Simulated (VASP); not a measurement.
Input of a VASP 6.6.1 run:

The input INCAR:

```
PREC = Accurate
ENCUT = 600
EDIFF = 1E-6
ISMEAR = 0
SIGMA = 0.01
LREAL = False
LASPH = True
NELM = 60
ALGO = Normal
ISIF = 3
LWAVE = False
LCHARG = False
GGA = PS
IBRION = 2
NSW = 80
EDIFFG = -0.02
PSTRESS = 60.0
```

File KPOINTS:

```
Automatic mesh
0
Gamma
  3 3 6
```

POSCAR

```
La2O3
1.0
    6.2667802800      0.0000000000      0.0000000000
   -3.1333901400      5.4271909200      0.0000000000
    0.0000000000      0.0000000000      3.2997660000
La O
2 3
Direct
    0.3333333300      0.6666666700      0.5000000000
    0.6666666700      0.3333333300      0.5000000000
    0.4919860000      0.4919860000      0.0000000000
    0.0000000000      0.5080140000      0.0000000000
    0.5080140000      0.0000000000      0.0000000000
```

Potentials or basis: VASP PAW PBE potentials, release 64 (La, O).

Command:

```sh
$ cat potpaw_PBE.64/La/POTCAR potpaw_PBE.64/O/POTCAR > POTCAR
$ mpirun -np 1 vasp_std > vasp.out
```

Task: What does it give for the relaxed volume?

Result: 21.04 Å³/atom.

Task: Estimate the relaxed cell.

Result: a = 6.138 Å, b = 6.138 Å, c = 3.225 Å, α = 90.00°, β = 90.00°, γ = 120.00°.

Step by step:
```csv
step,energy change (eV),largest force (eV/Å),pressure (GPa),volume (Å³)
1,0.0000,0.0617,-1.28,112.23
2,0.8385,0.0338,20.35,96.44
3,0.0730,0.0295,5.60,105.78
4,0.0789,0.0286,5.79,105.62
5,0.0838,0.0278,5.95,105.49
6,0.0974,0.0242,6.15,105.02
7,0.1007,0.0235,6.18,104.93
8,0.0887,0.0247,5.78,105.25
9,0.0944,0.0240,5.97,105.10
10,0.0939,0.0235,5.97,105.11
11,0.0922,0.0220,5.96,105.15
12,0.0890,0.0180,5.93,105.22
```

Caveat: the cell is relaxed towards a set pressure, so the run minimises the enthalpy, not the energy; the PAW data sets were made with another functional, which shifts forces and pressure a little.

The PBEsol cell relaxation behind this (5 atoms in its input) took 3.5 min of wall time on one MPI rank of Intel Xeon 6975P-C (Granite Rapids). The host was shared, so the time is rough.
